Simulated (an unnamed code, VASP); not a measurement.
# Two plane-wave programs on LaTaO

INCAR

```
ALGO = Normal
EDIFF = 1E-6
ENCUT = 520
GGA = PE
ISIF = 2
ISMEAR = 0
LASPH = True
LCHARG = True
LELF = True
LREAL = False
LVHAR = True
LWAVE = False
NBANDS = 37
NELM = 100
PREC = Accurate
SIGMA = 0.1
```

File KPOINTS:

```
k-points
0
Gamma
  4 4 4
```

File POSCAR:

```
LaTaO
1.0
    4.2656899200      0.0000000000      0.0000000000
    0.0000000000      4.2656899200      0.0000000000
    0.0000000000      0.0000000000      7.0086124000
La Ta O
2 2 2
Direct
    0.0000000000      0.5000000000      0.0000000000
    0.5000000000      0.0000000000      0.0000000000
    0.0000000000      0.0000000000      0.6387484100
    0.0000000000      0.0000000000      0.3612515900
    0.0000000000      0.0000000000      0.1386465000
    0.0000000000      0.0000000000      0.8613535000
```

Input for the unnamed code:

```yaml
crystal:
  lattice:
    - [4.26568992, 0.0, 0.0]
    - [0.0, 4.26568992, 0.0]
    - [0.0, 0.0, 7.0086124]
  atoms:
    - { symbol: La, position: [0.0, 0.5, 0.0] }
    - { symbol: La, position: [0.5, 0.0, 0.0] }
    - { symbol: Ta, position: [0.0, 0.0, 0.63874841] }
    - { symbol: Ta, position: [0.0, 0.0, 0.36125159] }
    - { symbol: O, position: [0.0, 0.0, 0.1386465] }
    - { symbol: O, position: [0.0, 0.0, 0.8613535] }
basis:
  ecutwfc: 420
kpoints:
  mp_grid: { grid: [4, 4, 4] }
hamiltonian:
  xc: pbe
scf:
  occupations: { method: gaussian, width: 0.1 }
  lower_state_search: "off"
output:
  forces: true
  stress: true
  eigenvalues: true
```

Alike in both runs: task single point; functional PBE; k mesh 4 × 4 × 4; occupations gaussian, width 0.1 eV; no spin polarisation.

|  | VASP | unnamed code |
| --- | --- | --- |
| version | VASP 6.6.1 | unnamed code |
| potentials or method | VASP PAW PBE potentials, release 64 (La, Ta_pv, O) | scalar-relativistic, plane waves, PAW |
| plane-wave cutoff (eV) | 520 | 420 |
| valence electrons in the cell | 56 | 60 |

|  | VASP | unnamed code | unnamed code less VASP |
| --- | --- | --- | --- |
| gap on the k mesh at the Fermi level (eV) | none | none | - |
| rms of the force components (eV/Å) | 6.835 | 6.151 | -0.6846 |

Atom by atom the forces differ by 0.874 eV/Å (rms over components). A gap of «none» marks a metal or a gap that the smearing closes. The functional is the same, so the differences come from potentials, cutoffs and numerics. VASP's potentials hold 56 valence electrons a cell and the unnamed code's 60, so a difference there can come from the potentials and not from the codes.

The k mesh is coarse, so the values compare programs but aren't converged. Spin-orbit coupling is off throughout.

Cost of the runs:

- unnamed code: 6.6 s of wall time on 1 thread of an Arm Neoverse V2, started by `dft run input.yaml --threads 1 --pin off --max-ram 2560MiB --backend cpu --events-out ev --progress --plain --runs-dir out`.

Each time is that of a single run on a shared host, so it is rough. A run may also have computed things that aren't shown. The unnamed code was a development build. These times show the scale of the cost.
